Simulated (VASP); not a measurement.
Wanted: the native input for a VASP 6.6.1 run.

| Item | Value |
| --- | --- |
| Task | single point |
| Functional | PBEsol |
| Dispersion | D4 |
| Potentials or basis | VASP PAW PBE potentials, release 64 (Ir) |
| Cutoff | 500 eV |
| k mesh | 18 × 18 × 18 |
| Occupations | gaussian, width 0.1 eV |
| Spin | no spin polarisation |
| Dipole correction | no |
| Further INCAR settings | ALGO = Normal; EDIFF = 1e-06; NBANDS = 10 |

The structure of Ir lies in POSCAR:

```
Ir
1.0
    0.0000000000      1.9061644622      1.9061644622
    1.9061644622      0.0000000000      1.9061644622
    1.9061644622      1.9061644622      0.0000000000
Ir
1
Direct
    0.0000000000      0.0000000000      0.0000000000
```

These files were run (other wordings do the same):

INCAR

```
PREC     = Accurate       # precision mode
ENCUT    = 500            # plane-wave cutoff, eV
EDIFF    = 1E-6           # SCF threshold, eV
ISMEAR   = 0              # smearing method
SIGMA    = 0.1            # smearing width, eV
LREAL    = False          # projectors in reciprocal space
LASPH    = True           # aspherical terms in the spheres
NELM     = 120            # most SCF steps
ALGO     = Normal         # electronic algorithm
ISIF     = 2              # what is computed and relaxed
LWAVE    = False          # write WAVECAR
LCHARG   = False          # write CHGCAR
GGA      = PS             # functional
IVDW     = 13             # dispersion correction
NBANDS   = 10             # bands
GGA_COMPAT= False
```

KPOINTS

```
Automatic mesh
0
Gamma
  18 18 18
```

Potentials or basis: VASP PAW PBE potentials, release 64 (Ir).

Launch:

```console
$ cat potpaw_PBE.64/Ir/POTCAR > POTCAR
$ mpirun -np 1 vasp_std > vasp.out
```

Results of the run:

* Pressure: 1.1 GPa
* Band gap on the k mesh: zero (an odd number of electrons rules out a gap without spin polarisation)
* Dispersion energy per atom: -0.549 eV

Caveat: the PAW data sets were made with another functional, which shifts forces and pressure a little; spin-orbit coupling is left out, which moves the levels of the heavy elements.

Run time: 35 s on 1 thread of Intel(R) Xeon(R) Processor (Emerald Rapids), with other jobs on the host, peak memory 0.15 GiB.
